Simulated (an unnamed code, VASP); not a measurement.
One calculation of Ti2O, two programs

Contents of POSCAR:

```
Ti2O
1.0
    2.9559883559      0.1129196930      0.0021834051
   -1.3802028552      2.4993225891      0.0077681201
    0.0035612923      0.0166865937      4.7622219084
Ti O
2 1
Direct
    0.6661172544      0.3253000750      0.2685585866
    0.3434369573      0.6751441241      0.7319460973
   -0.0095542117     -0.0004441991     -0.0005046839
```

File INCAR.step1:

```
  PREC = Accurate
  ENCUT = 520
  ISMEAR = 0
  SIGMA = 0.15
  LREAL = F
  LASPH = T
  NELM = 100
  NBANDS = 22
  GGA = PE
  ALGO = Normal
  EDIFF = 1E-4
  LWAVE = T
  LCHARG = F
```

INCAR.step2

```
  PREC = Accurate
  ENCUT = 520
  EDIFF = 1E-6
  ISMEAR = 0
  SIGMA = 0.15
  LREAL = F
  LASPH = T
  NELM = 100
  ALGO = Normal
  ISIF = 2
  LWAVE = F
  LCHARG = T
  METAGGA = R2SCAN
  LMIXTAU = T
  LELF = T
  LVHAR = T
  NBANDS = 22
  ISTART = 1
```

File KPOINTS:

```
Automatic mesh
0
Gamma
  12 12 8
```

Input for the unnamed code:

```yaml
crystal:
  lattice:
    - [2.9559883559, 0.112919693, 0.0021834051]
    - [-1.3802028552, 2.4993225891, 0.0077681201]
    - [0.0035612923, 0.0166865937, 4.7622219084]
  atoms:
    - { symbol: Ti, position: [0.6661172544, 0.325300075, 0.2685585866] }
    - { symbol: Ti, position: [0.3434369573, 0.6751441241, 0.7319460973] }
    - { symbol: O, position: [-0.0095542117, -0.0004441991, -0.0005046839] }
basis:
  ecutwfc: 500
kpoints:
  mp_grid: { grid: [12, 12, 8] }
hamiltonian:
  xc: r2scan
scf:
  occupations: { method: gaussian, width: 0.15 }
output:
  forces: true
  stress: true
  eigenvalues: true
```

Change from the starting cell: all atoms moved at random, sigma 0.05 Å a component, cell strained at random, sigma 0.03.

Alike in both runs: task single point; functional r2SCAN; k mesh 12 × 12 × 8; occupations gaussian, width 0.15 eV; no spin polarisation.

|  | VASP | unnamed code |
| --- | --- | --- |
| version | VASP 6.6.1 | unnamed code |
| potentials or method | VASP PAW PBE potentials, release 64 (Ti_sv, O) | scalar-relativistic, plane waves, PAW |
| plane-wave cutoff (eV) | 520 | 500 |
| valence electrons in the cell | 30 | 30 |

```csv
,VASP,unnamed code,unnamed code less VASP
gap on the k mesh at the Fermi level (eV),none,none,-
pressure (GPa),4.1,3.1,-1.08
"traceless stress, the component that is largest in VASP (GPa)",-10.66,-10.60,+0.067
rms of the force components (eV/Å),0.192,0.180,-0.0122
```

VASP's potentials were made for PBE, not for r2SCAN. Atom by atom the forces differ by 0.032 eV/Å (rms over components). A gap of «none» marks a metal or a gap that the smearing closes.

How long it took:

- unnamed code: 18 s of wall time on 2 threads of an Intel Xeon 6975P-C (Granite Rapids), started by `dft run input.yaml --threads 2 --pin off --max-ram 5120MiB --backend cpu --events-out ev --progress --plain --runs-dir out`.

Each time is that of a single run on a shared host, so it is rough. A run may also have computed things that aren't shown. The unnamed code was a development build.
